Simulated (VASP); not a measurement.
Input of a VASP 6.6.1 run:

INCAR

```
PREC     = Accurate       # precision mode
ENCUT    = 500            # plane-wave cutoff, eV
EDIFF    = 1E-7           # SCF threshold, eV
ISMEAR   = 0              # smearing method
SIGMA    = 0.1            # smearing width, eV
LREAL    = F              # projectors in reciprocal space
LASPH    = T              # aspherical terms in the spheres
NELM     = 120            # most SCF steps
ALGO     = Normal         # electronic algorithm
ISIF     = 3              # what is computed and relaxed
LWAVE    = F              # write WAVECAR
LCHARG   = F              # write CHGCAR
GGA      = PE             # functional
IBRION   = 2              # ionic algorithm
NSW      = 90             # ionic steps
EDIFFG   = -0.04          # ionic threshold
GGA_COMPAT= F            
NELMIN   = 4
```

File KPOINTS:

```
Automatic mesh
0
Gamma
  4 4 4
```

Contents of POSCAR:

```
AlP3
1.0
    4.3846042464      0.0000000000      0.0000000000
    0.0000000000      4.3846042464      0.0000000000
    0.0000000000      0.0000000000      4.3846042464
Al P
1 3
Direct
    0.0000000000      0.0000000000      0.0000000000
    0.5000000000      0.0000000000      0.0000000000
    0.0000000000      0.5000000000      0.0000000000
    0.0000000000      0.0000000000      0.5000000000
```

Potentials or basis: VASP PAW PBE potentials, release 64 (Al, P).

Launch:

```sh
$ cat potpaw_PBE.64/Al/POTCAR potpaw_PBE.64/P/POTCAR > POTCAR
$ mpirun -np 1 vasp_std > vasp.out
```

Problem. Predict the band gap on the k mesh.

Solution. Zero (bands 9 and 10 overlap by 1.06 eV).

Problem. What does it give for the space group after relaxing (to 0.1 Å)?

Solution. Pm-3m (No. 221).

Final structure:
```cif
data_structure
_symmetry_space_group_name_H-M 'P 1'
_symmetry_Int_Tables_number 1
_cell_length_a 4.6522
_cell_length_b 4.6522
_cell_length_c 4.6522
_cell_angle_alpha 90.000
_cell_angle_beta 90.000
_cell_angle_gamma 90.000
_cell_volume 100.69
loop_
_atom_site_label
_atom_site_type_symbol
_atom_site_fract_x
_atom_site_fract_y
_atom_site_fract_z
_atom_site_occupancy
Al1 Al 0.00000 0.00000 0.00000 1
P1 P 0.50000 0.00000 0.00000 1
P2 P 0.00000 0.50000 0.00000 1
P3 P 0.00000 0.00000 0.50000 1
```

The PBE cell relaxation behind this (4 atoms in its input) took 16 s on one MPI rank of Intel Xeon 8481C. The host was shared with other jobs, which can slow a run.
